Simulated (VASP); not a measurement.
# PbSe (Pm-3m) in VASP: single point with LDA

Aim: the single point of PbSe with LDA.

Everything below comes from runs of VASP 6.6.1. Logs are shortened: lines on timing, memory, paths and dates and some standing lists are left out, and cuts for length are marked.

## Step 1: The cell of the first run

It takes space group Pm-3m (No. 221, cubic). Conventional cell: a = 3.784 Å, b = 3.784 Å, c = 3.784 Å, α = 90.00°, β = 90.00°, γ = 90.00°. Within 4.3 Å of Pb (site symmetry m-3m) lie 8 Se at 3.28 Å and 6 Pb at 3.78 Å. Se (site symmetry m-3m) has 8 Pb at 3.28 Å and 6 Se at 3.78 Å within 4.3 Å.

## Step 2: Single point, LDA

INCAR reads:

```
SYSTEM = PbSe
  PREC = Accurate
  ENCUT = 500
  EDIFF = 1E-6
  ISMEAR = 0
  SIGMA = 0.01
  LREAL = .FALSE.
  LASPH = .TRUE.
  NELM = 120
  ALGO = Normal
  ISIF = 2
  LWAVE = .FALSE.
  LCHARG = .FALSE.
  GGA = CA
  NBANDS = 17
  GGA_COMPAT = .FALSE.
```

KPOINTS reads:

```
regular mesh
0
G
  3 3 3
  0 0 0
```

POSCAR reads:

```
PbSe
1.0
    3.7843220000      0.0000000000      0.0000000000
    0.0000000000      3.7843220000      0.0000000000
    0.0000000000      0.0000000000      3.7843220000
Pb Se
1 1
Direct
    0.0000000000      0.0000000000      0.0000000000
    0.5000000000      0.5000000000      0.5000000000
```

Potentials or basis: VASP PAW LDA potentials, release 64 (Pb_d, Se).

Launch:

```sh
> cat potpaw_LDA.64/Pb_d/POTCAR potpaw_LDA.64/Se/POTCAR > POTCAR
> mpirun -np 1 vasp_std > vasp.out
```

OUTCAR:

```text
SYSTEM = PbSe
   PREC = Accurate
   ENCUT = 500
   EDIFF = 1E-6
   ISMEAR = 0
   LREAL = .FALSE.
   LASPH = .TRUE.
   NELM = 120
   ISIF = 2
   GGA = CA

 ion  position               nearest neighbor table
   1  0.000  0.000  0.000-   2 3.28   2 3.28   2 3.28   2 3.28   2 3.28   2 3.28   2 3.28   2 3.28

   2  0.500  0.500  0.500-   1 3.28   1 3.28   1 3.28   1 3.28   1 3.28   1 3.28   1 3.28   1 3.28

  LATTYP: Found a simple cubic cell.
 ALAT       =     3.7843220000

  Lattice vectors:

 A1 = (   3.7843220000,   0.0000000000,   0.0000000000)
 A2 = (   0.0000000000,   3.7843220000,   0.0000000000)
 A3 = (   0.0000000000,   0.0000000000,   3.7843220000)

Analysis of symmetry for initial positions (statically):
=====================================================================
 Subroutine PRICEL returns:
 Original cell was already a primitive cell.

 Routine SETGRP: Setting up the symmetry group for a
 simple cubic supercell.

 Subroutine GETGRP returns: Found 48 space group operations
 (whereof 48 operations were pure point group operations)
 out of a pool of 48 trial point group operations.

The static configuration has the point symmetry O_h .

Analysis of symmetry for dynamics (positions and initial velocities):
=====================================================================
 Subroutine PRICEL returns:
 Original cell was already a primitive cell.

 Routine SETGRP: Setting up the symmetry group for a
 simple cubic supercell.

 Subroutine GETGRP returns: Found 48 space group operations
 (whereof 48 operations were pure point group operations)
 out of a pool of 48 trial point group operations.

The dynamic configuration has the point symmetry O_h .

 Subroutine INISYM returns: Found 48 space group operations
 (whereof 48 operations are pure point group operations),
 and found     1 'primitive' translations

----------------------------------------------------------------------------------------

                                     Primitive cell

  volume of cell :      54.1956

  direct lattice vectors                    reciprocal lattice vectors
     3.784322000  0.000000000  0.000000000     0.264248127  0.000000000  0.000000000
     0.000000000  3.784322000  0.000000000     0.000000000  0.264248127  0.000000000
     0.000000000  0.000000000  3.784322000     0.000000000  0.000000000  0.264248127

  length of vectors
     3.784322000  3.784322000  3.784322000     0.264248127  0.264248127  0.264248127

  position of ions in fractional coordinates (direct lattice)
     0.000000000  0.000000000  0.000000000
     0.500000000  0.500000000  0.500000000

  ion indices of the primitive-cell ions
   primitive index   ion index
                 1           1
                 2           2

----------------------------------------------------------------------------------------

 KPOINTS: regular mesh

Automatic generation of k-mesh.
 Grid dimensions read from file:
 generate k-points for:    3    3    3

 Generating k-lattice:

  Cartesian coordinates                     Fractional coordinates (reciprocal lattice)
     0.088082709  0.000000000  0.000000000     0.333333333  0.000000000  0.000000000
     0.000000000  0.088082709  0.000000000     0.000000000  0.333333333  0.000000000
     0.000000000  0.000000000  0.088082709     0.000000000  0.000000000  0.333333333

  Length of vectors
     0.088082709  0.088082709  0.088082709

  Shift w.r.t. Gamma in fractional coordinates (k-lattice)
     0.000000000  0.000000000  0.000000000

 Subroutine IBZKPT returns following result:
 ===========================================

 Found      4 irreducible k-points:

 Following reciprocal coordinates:
            Coordinates               Weight
  0.000000  0.000000  0.000000      1.000000
  0.333333  0.000000  0.000000      6.000000
  0.333333  0.333333  0.000000     12.000000
  0.333333  0.333333  0.333333      8.000000
   k-points           NKPTS =      4   k-points in BZ     NKDIM =      4   number of bands    NBANDS=     17
   number of dos      NEDOS =    301   number of ions     NIONS =      2
   total plane-waves  NPLWV =  21952
   dimension x,y,z NGX =    28 NGY =   28 NGZ =   28
   dimension x,y,z NGXF=    56 NGYF=   56 NGZF=   56
   ions per type =               1   1
   NGX,Y,Z   is equivalent  to a cutoff of  12.30, 12.30, 12.30 a.u.
   NGXF,Y,Z  is equivalent  to a cutoff of  24.60, 24.60, 24.60 a.u.
 SYSTEM =  PbSe
   PREC   = accura    normal or accurate (medium, high low for compatibility)
   ISTART =      0    job   : 0-new  1-cont  2-samecut
   ICHARG =      2    charge: 1-file 2-atom 10-const
   ISPIN  =      1    spin polarized calculation?
   LNONCOLLINEAR =      F non collinear calculations
   LSORBIT =      F    spin-orbit coupling
   LASPH  =      T    aspherical Exc in radial PAW
   ENCUT  =  500.0 eV  36.75 Ry    6.06 a.u.   6.90  6.90  6.90*2*pi/ulx,y,z
   NELM   =    120;   NELMIN=  2; NELMDL= -5     # of ELM steps
   EDIFF  = 0.1E-05   stopping-criterion for ELM
   LREAL  =      F    real-space projection
   EDIFFG = 0.1E-04   stopping-criterion for IOM
   NSW    =      0    number of steps for IOM
   IBRION =     -1    ionic relax: 0-MD 1-quasi-New 2-CG
   NFREE  =      0    steps in history (QN), initial steepest desc. (CG)
   ISIF   =      2    stress and relaxation
   ISYM   =      2    0-nonsym 1-usesym 2-fastsym
   POTIM  = 0.5000    time-step for ionic-motion
   TEBEG  =    0.0;   TEEND  =   0.0 temperature during run
   PSTRESS=    0.0 pullay stress
   NELECT =      20.0000    total number of electrons
   NUPDOWN=      -1.0000    fix difference up-down
   EMIN   =  10.00;   EMAX   =-10.00  energy-range for DOS
   EFERMI =   0.00;   METHOD = LEGACY
   ISMEAR =     0;   SIGMA  =   0.01  broadening in eV -4-tet -1-fermi 0-gaus
   EFERMI_NEDOS =   21; number of points for ismear=-14 and -15
   IALGO  =     38    algorithm
   IMIX   =      4    mixing-type and parameters
     AMIX     =   0.40;   BMIX     =  1.00
     AMIX_MAG =   1.60;   BMIX_MAG =  1.00
  volume/ion in A,a.u.               =      27.10       182.87
  Fermi-wavevector in a.u.,A,eV,Ry     =   1.174258  2.219025 18.760817  1.378881
  Thomas-Fermi vector in A             =   2.310658
   LORBIT       =      0    0 simple, 1 ext, 2 COOP (PROOUT), +10 PAW based schemes
   GGA     = CA    functional components
   LHFCALC =     F    Hartree Fock is set to
   AEXX    =    0.0000 exact exchange contribution
   IVDW    =     0    specifies the selected vdW correction
   LEPSILON=     F    determine dielectric tensor
   LRPA    =     F    only Hartree local field effects (RPA)
 non-spin polarized calculation
 Gauss-broadening in eV      SIGMA  =   0.01
  energy-cutoff  :      500.00
  volume of cell :       54.20
 maximum number of plane-waves:      1385
 NGX is ok and might be reduce to    28
   NGX = 13   NGY = 13   NGZ = 13

 number of electron      20.0000006 magnetization

 Free energy of the ion-electron system (eV)
  ---------------------------------------------------
  ext. energy  EPLUGINS =         0.00000000
  ---------------------------------------------------
  free energy    TOTEN  =        -8.96855687 eV

  energy without entropy =       -8.96855687  energy(sigma->0) =       -8.96855687

 E-fermi :   5.0951     XC(G=0): -10.2300

 val. band max:        4.9924426686   @ k =   0.3333   0.3333   0.0000
 cond. band min:       6.3888989146   @ k =   0.3333   0.3333   0.3333
 fundamental gap:      1.3964562460
 Fermi energy:         5.0951387436

 k-point     1 :       0.0000    0.0000    0.0000
  band No.  band energies     occupation
      1     -11.7011      2.00000
      2     -11.7011      2.00000
      3     -11.5505      2.00000
      4     -11.5505      2.00000
      5     -11.5505      2.00000
      6      -8.0003      2.00000
      7      -1.9315      2.00000
      8       3.7207      2.00000
      9       3.7207      2.00000
     10       3.7207      2.00000
     11      10.3005      0.00000
     12      10.3005      0.00000
     13      11.1556      0.00000
     14      11.1556      0.00000
     15      11.1556      0.00000
     16      16.4119      0.00000
     17      18.0280      0.00000

 k-point     2 :       0.3333    0.0000    0.0000
  band No.  band energies     occupation
      1     -11.6959      2.00000
      2     -11.6131      2.00000
      3     -11.5828      2.00000
      4     -11.5828      2.00000
      5     -11.5476      2.00000
      6      -7.2881      2.00000
      7      -3.2521      2.00000
      8       3.9276      2.00000
      9       4.5550      2.00000
     10       4.5550      2.00000
     11       6.9415      0.00000
     12       9.2302      0.00000
     13       9.2302      0.00000
     14      11.1231      0.00000
     15      14.5877      0.00000
     16      15.1003      0.00000
     17      17.7972      0.00000

 k-point     3 :       0.3333    0.3333    0.0000
  band No.  band energies     occupation
      1     -11.6524      2.00000
      2     -11.6422      2.00000
      3     -11.5783      2.00000
      4     -11.5764      2.00000
      5     -11.5593      2.00000
      6      -6.7128      2.00000
      7      -2.9207      2.00000
      8       1.3887      2.00000
      9       3.1621      2.00000
     10       4.9924      2.00000
     11       7.5258      0.00000
     12       9.4958      0.00000
     13       9.5357      0.00000
     14      12.9577      0.00000
     15      14.6238      0.00000
     16      14.7780      0.00000
     17      16.6463      0.00000

 k-point     4 :       0.3333    0.3333    0.3333
  band No.  band energies     occupation
      1     -11.6324      2.00000
      2     -11.6170      2.00000
      3     -11.6170      2.00000
      4     -11.5562      2.00000
      5     -11.5562      2.00000
      6      -6.3518      2.00000
      7      -2.3249      2.00000
      8       2.5071      2.00000
      9       2.5071      2.00000
     10       2.8333      2.00000
     11       6.3889      0.00000
     12       6.3889      0.00000
     13       8.4485      0.00000
     14      14.8771      0.00000
     15      16.1722      0.00000
     16      16.1722      0.00000
     17      19.7574      0.00000

------------------------ aborting loop because EDIFF is reached ----------------------------------------

  FORCE on cell =-STRESS in cart. coord.  units (eV):
  Direction    XX          YY          ZZ          XY          YZ          ZX
  --------------------------------------------------------------------------------------
  -------------------------------------------------------------------------------------
  Total       -1.5802618     -1.5802618     -1.5802618      0.0000000      0.0000000     -0.0000000
  in kB      -46.7170468    -46.7170468    -46.7170468      0.0000000      0.0000000     -0.0000000
  external PRESSURE =     -46.7170468 kB  Pullay stress =       0.0000000 kB

 VOLUME and BASIS-vectors are now :
 -----------------------------------------------------------------------------
  energy-cutoff  :      500.00
  volume of cell :       54.20
      direct lattice vectors                 reciprocal lattice vectors
     3.784322000  0.000000000  0.000000000     0.264248127  0.000000000  0.000000000
     0.000000000  3.784322000  0.000000000     0.000000000  0.264248127  0.000000000
     0.000000000  0.000000000  3.784322000     0.000000000  0.000000000  0.264248127

 POSITION                                       TOTAL-FORCE (eV/Angst)
 -----------------------------------------------------------------------------------
      0.00000      0.00000      0.00000         0.000000      0.000000      0.000000
      1.89216      1.89216      1.89216         0.000000      0.000000      0.000000
 -----------------------------------------------------------------------------------
    total drift:                               -0.000000      0.000000      0.000000

  FREE ENERGIE OF THE ION-ELECTRON SYSTEM (eV)
  ---------------------------------------------------
  free  energy   TOTEN  =        -8.9685568650 eV

  energy  without entropy=       -8.9685568650  energy(sigma->0) =       -8.96855687
```

It used 5.3 s of CPU time on 1 thread of AMD EPYC 7R13 Processor (Zen 3) (shared host).

Results:

```
Free energy            : -8.9686 eV
Pressure               : -4.7 GPa
Band gap on the k mesh : 1.40 eV, indirect (least direct gap 2.39 eV)
```

Caveat: the k points lie up to 0.55 Å⁻¹ apart; spin-orbit coupling is left out, which moves the levels of the heavy elements.
